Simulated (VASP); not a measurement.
# Pt (Fm-3m) in VASP: single point with LDA

Aim: the single point of Pt with LDA.

Program: VASP 6.6.1. These are calculated values, not measurements. Logs are shortened: lines on timing, memory, paths and dates and some standing lists are left out, and cuts for length are marked.

### 1 The cell of the first run

The structure is cubic, space group Fm-3m (No. 225). Conventional cell: a = 3.970 Å, b = 3.970 Å, c = 3.970 Å, α = 90.00°, β = 90.00°, γ = 90.00°. Pt (site symmetry m-3m) has 12 Pt at 2.81 Å within 3.7 Å.

### 2 Single point, LDA

INCAR

```
PREC     = Accurate       # precision mode
ENCUT    = 500            # plane-wave cutoff, eV
EDIFF    = 1E-6           # SCF threshold, eV
ISMEAR   = 0              # smearing method
SIGMA    = 0.1            # smearing width, eV
LREAL    = False          # projectors in reciprocal space
LASPH    = True           # aspherical terms in the spheres
NELM     = 120            # most SCF steps
ALGO     = Normal         # electronic algorithm
ISIF     = 2              # what is computed and relaxed
LWAVE    = False          # write WAVECAR
LCHARG   = True           # write CHGCAR
LELF     = True           # ELF
LVHAR    = True         
NBANDS   = 11             # bands
GGA_COMPAT= False
```

KPOINTS

```
Automatic mesh
0
Gamma
  18 18 18
```

POSCAR

```
Pt
1.0
    0.0000000000      1.9850569792      1.9850569792
    1.9850569792      0.0000000000      1.9850569792
    1.9850569792      1.9850569792      0.0000000000
Pt
1
Direct
    0.0000000000      0.0000000000      0.0000000000
```

Potentials or basis: VASP PAW LDA potentials, release 64 (Pt).

On the command line:

```bash
$ cat potpaw_LDA.64/Pt/POTCAR > POTCAR
$ mpirun -np 1 vasp_std > vasp.out
```

OUTCAR:

```text
PREC = Accurate
   ENCUT = 500
   EDIFF = 1E-6
   ISMEAR = 0
   LREAL = False
   LASPH = True
   NELM = 120
   ISIF = 2

 ion  position               nearest neighbor table
   1  0.000  0.000  0.000-

  LATTYP: Found a face centered cubic cell.
 ALAT       =     3.9701139584

  Lattice vectors:

 A1 = (   0.0000000000,   1.9850569792,   1.9850569792)
 A2 = (   1.9850569792,   0.0000000000,   1.9850569792)
 A3 = (   1.9850569792,   1.9850569792,   0.0000000000)

Analysis of symmetry for initial positions (statically):
=====================================================================
 Subroutine PRICEL returns:
 Original cell was already a primitive cell.

 Routine SETGRP: Setting up the symmetry group for a
 face centered cubic supercell.

 Subroutine GETGRP returns: Found 48 space group operations
 (whereof 48 operations were pure point group operations)
 out of a pool of 48 trial point group operations.

The static configuration has the point symmetry O_h .

Analysis of symmetry for dynamics (positions and initial velocities):
=====================================================================
 Subroutine PRICEL returns:
 Original cell was already a primitive cell.

 Routine SETGRP: Setting up the symmetry group for a
 face centered cubic supercell.

 Subroutine GETGRP returns: Found 48 space group operations
 (whereof 48 operations were pure point group operations)
 out of a pool of 48 trial point group operations.

The dynamic configuration has the point symmetry O_h .

 Subroutine INISYM returns: Found 48 space group operations
 (whereof 48 operations are pure point group operations),
 and found     1 'primitive' translations

----------------------------------------------------------------------------------------

                                     Primitive cell

  volume of cell :      15.6440

  direct lattice vectors                    reciprocal lattice vectors
     0.000000000  1.985056979  1.985056979    -0.251881939  0.251881939  0.251881939
     1.985056979  0.000000000  1.985056979     0.251881939 -0.251881939  0.251881939
     1.985056979  1.985056979  0.000000000     0.251881939  0.251881939 -0.251881939

  length of vectors
     2.807294502  2.807294502  2.807294502     0.436272315  0.436272315  0.436272315

  position of ions in fractional coordinates (direct lattice)
     0.000000000  0.000000000  0.000000000

  ion indices of the primitive-cell ions
   primitive index   ion index
                 1           1

----------------------------------------------------------------------------------------

 KPOINTS: Automatic mesh

Automatic generation of k-mesh.
 Grid dimensions read from file:
 generate k-points for:   18   18   18

 Generating k-lattice:

  Cartesian coordinates                     Fractional coordinates (reciprocal lattice)
    -0.013993441  0.013993441  0.013993441     0.055555556  0.000000000  0.000000000
     0.013993441 -0.013993441  0.013993441     0.000000000  0.055555556  0.000000000
     0.013993441  0.013993441 -0.013993441     0.000000000  0.000000000  0.055555556

  Length of vectors
     0.024237351  0.024237351  0.024237351

  Shift w.r.t. Gamma in fractional coordinates (k-lattice)
     0.000000000  0.000000000  0.000000000

 Subroutine IBZKPT returns following result:
 ===========================================

 Found    195 irreducible k-points:

 Following reciprocal coordinates:
            Coordinates               Weight
  0.000000  0.000000  0.000000      1.000000
  0.055556  0.000000  0.000000      8.000000
  0.111111  0.000000  0.000000      8.000000
  0.166667  0.000000  0.000000      8.000000
  0.222222  0.000000  0.000000      8.000000
  0.277778  0.000000  0.000000      8.000000
[... 16 lines left out ...]
 -0.277778  0.055556  0.000000     24.000000
 -0.222222  0.055556  0.000000     24.000000
 [... further k-points ...]
   k-points           NKPTS =    195   k-points in BZ     NKDIM =    195   number of bands    NBANDS=     11
   number of dos      NEDOS =    301   number of ions     NIONS =      1
   total plane-waves  NPLWV =   8000
   dimension x,y,z NGX =    20 NGY =   20 NGZ =   20
   dimension x,y,z NGXF=    40 NGYF=   40 NGZF=   40
   ions per type =               1
   NGX,Y,Z   is equivalent  to a cutoff of  11.84, 11.84, 11.84 a.u.
   NGXF,Y,Z  is equivalent  to a cutoff of  23.69, 23.69, 23.69 a.u.
 SYSTEM =  unknown system
   PREC   = accura    normal or accurate (medium, high low for compatibility)
   ISTART =      0    job   : 0-new  1-cont  2-samecut
   ICHARG =      2    charge: 1-file 2-atom 10-const
   ISPIN  =      1    spin polarized calculation?
   LNONCOLLINEAR =      F non collinear calculations
   LSORBIT =      F    spin-orbit coupling
   LASPH  =      T    aspherical Exc in radial PAW
   ENCUT  =  500.0 eV  36.75 Ry    6.06 a.u.   5.12  5.12  5.12*2*pi/ulx,y,z
   NELM   =    120;   NELMIN=  2; NELMDL= -5     # of ELM steps
   EDIFF  = 0.1E-05   stopping-criterion for ELM
   LREAL  =      F    real-space projection
   EDIFFG = 0.1E-04   stopping-criterion for IOM
   NSW    =      0    number of steps for IOM
   IBRION =     -1    ionic relax: 0-MD 1-quasi-New 2-CG
   NFREE  =      0    steps in history (QN), initial steepest desc. (CG)
   ISIF   =      2    stress and relaxation
   ISYM   =      2    0-nonsym 1-usesym 2-fastsym
   POTIM  = 0.5000    time-step for ionic-motion
   TEBEG  =    0.0;   TEEND  =   0.0 temperature during run
   PSTRESS=    0.0 pullay stress
   NELECT =      10.0000    total number of electrons
   NUPDOWN=      -1.0000    fix difference up-down
   EMIN   =  10.00;   EMAX   =-10.00  energy-range for DOS
   EFERMI =   0.00;   METHOD = LEGACY
   ISMEAR =     0;   SIGMA  =   0.10  broadening in eV -4-tet -1-fermi 0-gaus
   EFERMI_NEDOS =   21; number of points for ismear=-14 and -15
   IALGO  =     38    algorithm
   IMIX   =      4    mixing-type and parameters
     AMIX     =   0.40;   BMIX     =  1.00
     AMIX_MAG =   1.60;   BMIX_MAG =  1.00
  volume/ion in A,a.u.               =      15.64       105.57
  Fermi-wavevector in a.u.,A,eV,Ry     =   1.410236  2.664960 27.058806  1.988766
  Thomas-Fermi vector in A             =   2.532211
   LORBIT       =      0    0 simple, 1 ext, 2 COOP (PROOUT), +10 PAW based schemes
   GGA     = CA    functional components
   LHFCALC =     F    Hartree Fock is set to
   AEXX    =    0.0000 exact exchange contribution
   IVDW    =     0    specifies the selected vdW correction
   LEPSILON=     F    determine dielectric tensor
   LRPA    =     F    only Hartree local field effects (RPA)
 non-spin polarized calculation
 Gauss-broadening in eV      SIGMA  =   0.10
  energy-cutoff  :      500.00
  volume of cell :       15.64
 maximum number of plane-waves:       411
   NGX = 11   NGY = 11   NGZ = 11

 number of electron      10.0000002 magnetization

 Free energy of the ion-electron system (eV)
  ---------------------------------------------------
  ext. energy  EPLUGINS =         0.00000000
  ---------------------------------------------------
  free energy    TOTEN  =        -7.46644911 eV

  energy without entropy =       -7.45514305  energy(sigma->0) =       -7.46079608

 E-fermi :  10.4366     XC(G=0): -13.4760

 val. band max:       10.4333863645   @ k =   0.3889   0.3333   0.0556
 cond. band min:      10.4509732601   @ k =   0.3889   0.2778   0.0000
 fundamental gap:      0.0175868956
 Fermi energy:        10.4366390994

 k-point     1 :       0.0000    0.0000    0.0000
  band No.  band energies     occupation
      1       0.5969      2.00000
      2       6.8374      2.00000
      3       6.8374      2.00000
      4       6.8374      2.00000
      5       8.9021      2.00000
      6       8.9021      2.00000
      7      25.1594      0.00000
      8      29.8714      0.00000
      9      29.8714      0.00000
     10      29.8714      0.00000
     11      35.1923      0.00000

 k-point     2 :       0.0556    0.0000    0.0000
  band No.  band energies     occupation
      1       0.7172      2.00000
      2       6.7851      2.00000
      3       6.8849      2.00000
      4       6.8849      2.00000
      5       8.8759      2.00000
      6       8.8759      2.00000
      7      25.3430      0.00000
      8      29.2172      0.00000
      9      30.0522      0.00000
     10      30.0522      0.00000
     11      35.8952      0.00000

 k-point     3 :       0.1111    0.0000    0.0000
  band No.  band energies     occupation
      1       1.0674      2.00000
      2       6.6509      2.00000
      3       7.0094      2.00000
      4       7.0094      2.00000
      5       8.8199      2.00000
      6       8.8199      2.00000
      7      25.8396      0.00000
      8      27.8306      0.00000
      9      30.5768      0.00000
     10      30.5768      0.00000
     11      36.4793      0.00000

 k-point     4 :       0.1667    0.0000    0.0000
  band No.  band energies     occupation
      1       1.6107      2.00000
      2       6.5008      2.00000
      3       7.1506      2.00000
      4       7.1506      2.00000
      5       8.8050      2.00000
      6       8.8050      2.00000
      7      26.1622      0.00000
      8      26.5205      0.00000
      9      31.3853      0.00000
     10      31.3853      0.00000
     11      34.8557      0.00000

 k-point     5 :       0.2222    0.0000    0.0000
  band No.  band energies     occupation
      1       2.2645      2.00000
      2       6.4497      2.00000
      3       7.2148      2.00000
      4       7.2148      2.00000
      5       8.9333      2.00000
      6       8.9333      2.00000
      7      24.4520      0.00000
      8      26.8267      0.00000
      9      32.3109      0.00000
     10      32.3109      0.00000
     11      33.6874      0.00000
[... 211 lines left out ...]
 k-point    21 :      -0.3889    0.0556    0.0000
  band No.  band energies     occupation
      1       3.5353      2.00000
      2       6.8232      2.00000
      3       6.9396      2.00000
      4       8.4320      2.00000
      5       9.9971      2.00000
      6      10.7447      0.00001
      7      17.8378      0.00000
      8      25.2263      0.00000
      9      28.9475      0.00000
     10      30.2109      0.00000
     11      36.4953      0.00000

 k-point    22 :      -0.3333    0.0556    0.0000
  band No.  band energies     occupation
      1       3.4390      2.00000
      2       6.9448      2.00000
      3       7.0532      2.00000
      4       7.4631      2.00000
      5       9.5482      2.00000
      6      10.2530      1.99061
      7      19.8265      0.00000
      8      25.7497      0.00000
      9      29.6481      0.00000
     10      31.5834      0.00000
     11      34.8880      0.00000

 k-point    23 :      -0.2778    0.0556    0.0000
  band No.  band energies     occupation
      1       3.1377      2.00000
      2       6.6885      2.00000
      3       7.1205      2.00000
      4       7.1887      2.00000
      5       9.0834      2.00000
      6       9.7753      2.00000
      7      21.9157      0.00000
      8      26.4147      0.00000
      9      30.5235      0.00000
     10      33.3081      0.00000
     11      33.3451      0.00000

 k-point    24 :      -0.2222    0.0556    0.0000
  band No.  band energies     occupation
      1       2.5838      2.00000
      2       6.3794      2.00000
      3       7.2193      2.00000
      4       7.2819      2.00000
      5       8.7183      2.00000
      6       9.3604      2.00000
      7      23.9002      0.00000
      8      26.9043      0.00000
      9      31.0664      0.00000
     10      32.5903      0.00000
     11      33.7949      0.00000

 [... further k-points ...]

------------------------ aborting loop because EDIFF is reached ----------------------------------------

  FORCE on cell =-STRESS in cart. coord.  units (eV):
  Direction    XX          YY          ZZ          XY          YZ          ZX
  --------------------------------------------------------------------------------------
  -------------------------------------------------------------------------------------
  Total       -1.4357057     -1.4357057     -1.4357057      0.0000000      0.0000000      0.0000000
  in kB     -147.0371509   -147.0371509   -147.0371509      0.0000000      0.0000000      0.0000000
  external PRESSURE =    -147.0371509 kB  Pullay stress =       0.0000000 kB

 VOLUME and BASIS-vectors are now :
 -----------------------------------------------------------------------------
  energy-cutoff  :      500.00
  volume of cell :       15.64
      direct lattice vectors                 reciprocal lattice vectors
     0.000000000  1.985056979  1.985056979    -0.251881939  0.251881939  0.251881939
     1.985056979  0.000000000  1.985056979     0.251881939 -0.251881939  0.251881939
     1.985056979  1.985056979  0.000000000     0.251881939  0.251881939 -0.251881939

 POSITION                                       TOTAL-FORCE (eV/Angst)
 -----------------------------------------------------------------------------------
      0.00000      0.00000      0.00000         0.000000      0.000000      0.000000
 -----------------------------------------------------------------------------------
    total drift:                                0.000000     -0.000000     -0.000000

  FREE ENERGIE OF THE ION-ELECTRON SYSTEM (eV)
  ---------------------------------------------------
  free  energy   TOTEN  =        -7.4664491077 eV

  energy  without entropy=       -7.4551430509  energy(sigma->0) =       -7.46079608
```

Wall time 39 s (1 thread of Intel Xeon 8259CL, shared host); peak memory 0.14 GiB.

What came out:

* Free energy: -7.4664 eV
* Pressure: -14.7 GPa
* Band gap on the k mesh: zero (bands 5 and 6 overlap by 2.08 eV)

Levels at points of the mesh, in eV from the Fermi level:
```csv
k point,band 2,band 3,band 4,band 5,band 6,band 7,band 8,band 9
"(0.00, 0.00, 0.00)",-3.60,-3.60,-3.60,-1.53,-1.53,14.72,19.43,19.43
"(0.50, 0.00, 0.00)",-3.64,-3.64,-0.33,0.03,0.03,5.55,14.28,18.64
"(0.50, 0.50, 0.00)",-6.28,0.02,0.45,0.45,1.83,8.47,11.22,11.22
```

Caveat: the cell stands under tension; spin-orbit coupling is left out, which moves the levels of the heavy elements.
